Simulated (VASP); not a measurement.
# MgSe (I4/mmm) in VASP: a series of runs

MgSe is run at these levels: LDA; tasks: single point.

Everything below comes from runs of VASP 6.6.1. Logs are shortened: lines on timing, memory, paths and dates and some standing lists are left out, and cuts for length are marked.

### 1 The cell of the first run

It takes space group I4/mmm (No. 139, tetragonal). Conventional cell: a = 3.854 Å, b = 3.854 Å, c = 5.315 Å, α = 90.00°, β = 90.00°, γ = 90.00°. Within 3.5 Å of Mg (site symmetry 4/mmm) lie 6 Se at 2.66 to 2.73 Å. Se (site symmetry 4/mmm) has 6 Mg at 2.66 to 2.73 Å within 3.5 Å.

### 2 Single point, LDA (strain +0.000 along x and y, -0.025 along z)

The input, INCAR:

```
SYSTEM = MgSe
PREC     = Accurate       ! precision mode
ENCUT    = 600            ! plane-wave cutoff, eV
EDIFF    = 1E-6           ! SCF threshold, eV
ISMEAR   = 0              ! smearing method
SIGMA    = 0.05           ! smearing width, eV
LREAL    = .False.        ! projectors in reciprocal space
LASPH    = .True.         ! aspherical terms in the spheres
NELM     = 120            ! most SCF steps
ALGO     = Normal         ! electronic algorithm
ISIF     = 2              ! what is computed and relaxed
LWAVE    = .False.        ! write WAVECAR
LCHARG   = .False.        ! write CHGCAR
GGA      = CA             ! functional
NBANDS   = 11             ! bands
GGA_COMPAT= .False.
```

The input, KPOINTS:

```
Automatic mesh
0
Gamma
  8 8 8
  0 0 0
```

The input, POSCAR:

```
MgSe
1.0
    0.0000000000      2.7255000000      2.6573625000
    2.7255000000      0.0000000000      2.6573625000
    2.7255000000      2.7255000000      0.0000000000
Mg Se
1 1
Direct
    0.0000000000      0.0000000000      0.0000000000
    0.5000000000      0.5000000000      0.5000000000
```

Potentials or basis: VASP PAW LDA potentials, release 64 (Mg, Se).

Command:

```sh
$ cat potpaw_LDA.64/Mg/POTCAR potpaw_LDA.64/Se/POTCAR > POTCAR
$ mpirun -np 1 vasp_std > vasp.out
```

OUTCAR:

```text
SYSTEM = MgSe
   PREC = Accurate
   ENCUT = 600
   EDIFF = 1E-6
   ISMEAR = 0
   LREAL = .False.
   LASPH = .True.
   NELM = 120
   ISIF = 2
   GGA = CA

 ion  position               nearest neighbor table
   1  0.000  0.000  0.000-   2 2.66   2 2.66   2 2.73   2 2.73   2 2.73   2 2.73
   2  0.500  0.500  0.500-   1 2.66   1 2.66   1 2.73   1 2.73   1 2.73   1 2.73

  LATTYP: Found a body centered tetragonal cell.
 ALAT       =     3.8544390642
 C/A-ratio  =     1.3788582233

  Lattice vectors:

 A1 = (   0.0000000000,  -2.7255000000,  -2.6573625000)
 A2 = (   0.0000000000,   2.7255000000,  -2.6573625000)
 A3 = (   2.7255000000,   0.0000000000,   2.6573625000)

Analysis of symmetry for initial positions (statically):
=====================================================================
 Subroutine PRICEL returns:
 Original cell was already a primitive cell.

 Routine SETGRP: Setting up the symmetry group for a
 body centered tetragonal supercell.

 Subroutine GETGRP returns: Found 16 space group operations
 (whereof 16 operations were pure point group operations)
 out of a pool of 16 trial point group operations.

The static configuration has the point symmetry D_4h.

Analysis of symmetry for dynamics (positions and initial velocities):
=====================================================================
 Subroutine PRICEL returns:
 Original cell was already a primitive cell.

 Routine SETGRP: Setting up the symmetry group for a
 body centered tetragonal supercell.

 Subroutine GETGRP returns: Found 16 space group operations
 (whereof 16 operations were pure point group operations)
 out of a pool of 16 trial point group operations.

The dynamic configuration has the point symmetry D_4h.

 Subroutine INISYM returns: Found 16 space group operations
 (whereof 16 operations are pure point group operations),
 and found     1 'primitive' translations

----------------------------------------------------------------------------------------

                                     Primitive cell

  volume of cell :      39.4796

  direct lattice vectors                    reciprocal lattice vectors
     0.000000000  2.725500000  2.657362500    -0.183452578  0.183452578  0.188156490
     2.725500000  0.000000000  2.657362500     0.183452578 -0.183452578  0.188156490
     2.725500000  2.725500000  0.000000000     0.183452578  0.183452578 -0.188156490

  length of vectors
     3.806563504  3.806563504  3.854439064     0.320488004  0.320488004  0.320488004

  position of ions in fractional coordinates (direct lattice)
     0.000000000  0.000000000  0.000000000
     0.500000000  0.500000000  0.500000000

  ion indices of the primitive-cell ions
   primitive index   ion index
                 1           1
                 2           2

----------------------------------------------------------------------------------------

 KPOINTS: Automatic mesh

Automatic generation of k-mesh.
 Grid dimensions read from file:
 generate k-points for:    8    8    8

 Generating k-lattice:

  Cartesian coordinates                     Fractional coordinates (reciprocal lattice)
    -0.022931572  0.022931572  0.023519561     0.125000000  0.000000000  0.000000000
     0.022931572 -0.022931572  0.023519561     0.000000000  0.125000000  0.000000000
     0.022931572  0.022931572 -0.023519561     0.000000000  0.000000000  0.125000000

  Length of vectors
     0.040061001  0.040061001  0.040061001

  Shift w.r.t. Gamma in fractional coordinates (k-lattice)
     0.000000000  0.000000000  0.000000000

 Subroutine IBZKPT returns following result:
 ===========================================

 Found     59 irreducible k-points:

 Following reciprocal coordinates:
            Coordinates               Weight
  0.000000  0.000000  0.000000      1.000000
  0.125000  0.000000  0.000000      8.000000
  0.250000  0.000000  0.000000      8.000000
  0.375000  0.000000  0.000000      8.000000
  0.500000  0.000000  0.000000      4.000000
  0.125000  0.125000  0.000000      2.000000
[... 16 lines left out ...]
  0.250000  0.000000  0.125000     16.000000
  0.375000  0.000000  0.125000     16.000000
 [... further k-points ...]
   k-points           NKPTS =     59   k-points in BZ     NKDIM =     59   number of bands    NBANDS=     11
   number of dos      NEDOS =    301   number of ions     NIONS =      2
   total plane-waves  NPLWV =  28800
   dimension x,y,z NGX =    30 NGY =   30 NGZ =   32
   dimension x,y,z NGXF=    60 NGYF=   60 NGZF=   64
   ions per type =               1   1
   NGX,Y,Z   is equivalent  to a cutoff of  13.10, 13.10, 13.80 a.u.
   NGXF,Y,Z  is equivalent  to a cutoff of  26.20, 26.20, 27.60 a.u.
 SYSTEM =  MgSe
   PREC   = accura    normal or accurate (medium, high low for compatibility)
   ISTART =      0    job   : 0-new  1-cont  2-samecut
   ICHARG =      2    charge: 1-file 2-atom 10-const
   ISPIN  =      1    spin polarized calculation?
   LNONCOLLINEAR =      F non collinear calculations
   LSORBIT =      F    spin-orbit coupling
   LASPH  =      T    aspherical Exc in radial PAW
   ENCUT  =  600.0 eV  44.10 Ry    6.64 a.u.   7.60  7.60  7.70*2*pi/ulx,y,z
   NELM   =    120;   NELMIN=  2; NELMDL= -5     # of ELM steps
   EDIFF  = 0.1E-05   stopping-criterion for ELM
   LREAL  =      F    real-space projection
   EDIFFG = 0.1E-04   stopping-criterion for IOM
   NSW    =      0    number of steps for IOM
   IBRION =     -1    ionic relax: 0-MD 1-quasi-New 2-CG
   NFREE  =      0    steps in history (QN), initial steepest desc. (CG)
   ISIF   =      2    stress and relaxation
   ISYM   =      2    0-nonsym 1-usesym 2-fastsym
   POTIM  = 0.5000    time-step for ionic-motion
   TEBEG  =    0.0;   TEEND  =   0.0 temperature during run
   PSTRESS=    0.0 pullay stress
   NELECT =       8.0000    total number of electrons
   NUPDOWN=      -1.0000    fix difference up-down
   EMIN   =  10.00;   EMAX   =-10.00  energy-range for DOS
   EFERMI =   0.00;   METHOD = LEGACY
   ISMEAR =     0;   SIGMA  =   0.05  broadening in eV -4-tet -1-fermi 0-gaus
   EFERMI_NEDOS =   21; number of points for ismear=-14 and -15
   IALGO  =     38    algorithm
   IMIX   =      4    mixing-type and parameters
     AMIX     =   0.40;   BMIX     =  1.00
     AMIX_MAG =   1.60;   BMIX_MAG =  1.00
  volume/ion in A,a.u.               =      19.74       133.21
  Fermi-wavevector in a.u.,A,eV,Ry     =   0.961569  1.817102 12.580149  0.924615
  Thomas-Fermi vector in A             =   2.090952
   LORBIT       =      0    0 simple, 1 ext, 2 COOP (PROOUT), +10 PAW based schemes
   GGA     = CA    functional components
   LHFCALC =     F    Hartree Fock is set to
   AEXX    =    0.0000 exact exchange contribution
   IVDW    =     0    specifies the selected vdW correction
   LEPSILON=     F    determine dielectric tensor
   LRPA    =     F    only Hartree local field effects (RPA)
 non-spin polarized calculation
 Gauss-broadening in eV      SIGMA  =   0.05
  energy-cutoff  :      600.00
  volume of cell :       39.48
 maximum number of plane-waves:      1334
   NGX = 15   NGY = 15   NGZ = 15

 number of electron       8.0000000 magnetization

 Free energy of the ion-electron system (eV)
  ---------------------------------------------------
  ext. energy  EPLUGINS =         0.00000000
  ---------------------------------------------------
  free energy    TOTEN  =        -8.59505705 eV

  energy without entropy =       -8.59505705  energy(sigma->0) =       -8.59505705

 E-fermi :   3.7060     XC(G=0):  -9.8523

 val. band max:        3.4341194698   @ k =   0.0000   0.0000   0.0000
 cond. band min:       5.0065582095   @ k =   0.5000   0.5000   0.0000
 fundamental gap:      1.5724387396
 Fermi energy:         3.7059576050

 k-point     1 :       0.0000    0.0000    0.0000
  band No.  band energies     occupation
      1      -9.7233      2.00000
      2       3.2986      2.00000
      3       3.4341      2.00000
      4       3.4341      2.00000
      5       5.9626      0.00000
      6      10.6636      0.00000
      7      10.6636      0.00000
      8      10.9060      0.00000
      9      13.1763      0.00000
     10      13.5633      0.00000
     11      14.3086      0.00000

 k-point     2 :       0.1250    0.0000    0.0000
  band No.  band energies     occupation
      1      -9.5843      2.00000
      2       2.1180      2.00000
      3       3.2565      2.00000
      4       3.3116      2.00000
      5       6.9449      0.00000
      6      10.4317      0.00000
      7      10.8749      0.00000
      8      11.0762      0.00000
      9      12.1962      0.00000
     10      12.4516      0.00000
     11      14.1353      0.00000

 k-point     3 :       0.2500    0.0000    0.0000
  band No.  band energies     occupation
      1      -9.2101      2.00000
      2       0.2641      2.00000
      3       3.0492      2.00000
      4       3.0562      2.00000
      5       7.4577      0.00000
      6      10.2508      0.00000
      7      10.5492      0.00000
      8      11.1974      0.00000
      9      12.9484      0.00000
     10      12.9500      0.00000
     11      13.3653      0.00000
[... 267 lines left out ...]
 k-point    23 :       0.2500    0.0000    0.1250
  band No.  band energies     occupation
      1      -9.2508      2.00000
      2       0.7982      2.00000
      3       2.6803      2.00000
      4       2.7966      2.00000
      5       8.0414      0.00000
      6       9.5666      0.00000
      7       9.7838      0.00000
      8      11.6031      0.00000
      9      12.5958      0.00000
     10      13.8649      0.00000
     11      14.8557      0.00000

 k-point    24 :       0.3750    0.0000    0.1250
  band No.  band energies     occupation
      1      -8.8203      2.00000
      2      -0.6614      2.00000
      3       2.3648      2.00000
      4       2.5419      2.00000
      5       7.8708      0.00000
      6       9.0575      0.00000
      7      10.7477      0.00000
      8      11.1489      0.00000
      9      13.6891      0.00000
     10      14.9512      0.00000
     11      15.5836      0.00000

 [... further k-points ...]

------------------------ aborting loop because EDIFF is reached ----------------------------------------

  FORCE on cell =-STRESS in cart. coord.  units (eV):
  Direction    XX          YY          ZZ          XY          YZ          ZX
  --------------------------------------------------------------------------------------
  -------------------------------------------------------------------------------------
  Total       -0.3877511     -0.3877511      0.2366160      0.0000000     -0.0000000      0.0000000
  in kB      -15.7358602    -15.7358602      9.6024362      0.0000000     -0.0000000      0.0000000
  external PRESSURE =      -7.2897614 kB  Pullay stress =       0.0000000 kB

 VOLUME and BASIS-vectors are now :
 -----------------------------------------------------------------------------
  energy-cutoff  :      600.00
  volume of cell :       39.48
      direct lattice vectors                 reciprocal lattice vectors
     0.000000000  2.725500000  2.657362500    -0.183452578  0.183452578  0.188156490
     2.725500000  0.000000000  2.657362500     0.183452578 -0.183452578  0.188156490
     2.725500000  2.725500000  0.000000000     0.183452578  0.183452578 -0.188156490

 POSITION                                       TOTAL-FORCE (eV/Angst)
 -----------------------------------------------------------------------------------
      0.00000      0.00000      0.00000        -0.000000     -0.000000     -0.000000
      2.72550      2.72550      2.65736         0.000000      0.000000      0.000000
 -----------------------------------------------------------------------------------
    total drift:                               -0.000000     -0.000000      0.000000

  FREE ENERGIE OF THE ION-ELECTRON SYSTEM (eV)
  ---------------------------------------------------
  free  energy   TOTEN  =        -8.5950570533 eV

  energy  without entropy=       -8.5950570533  energy(sigma->0) =       -8.59505705
```

Wall time 43 s (1 thread of Intel Xeon 8259CL, shared host); peak memory 0.17 GiB.

Results:

* Free energy: -8.5951 eV
* Pressure: -0.7 GPa
* Band gap on the k mesh: 1.57 eV (least direct gap 2.53 eV)

Caveat: the cell differs from its parent crystal (strain +0.000 along x and y, -0.025 along z). A k mesh can miss the band edges.

(Continued in part 2 of 2.)
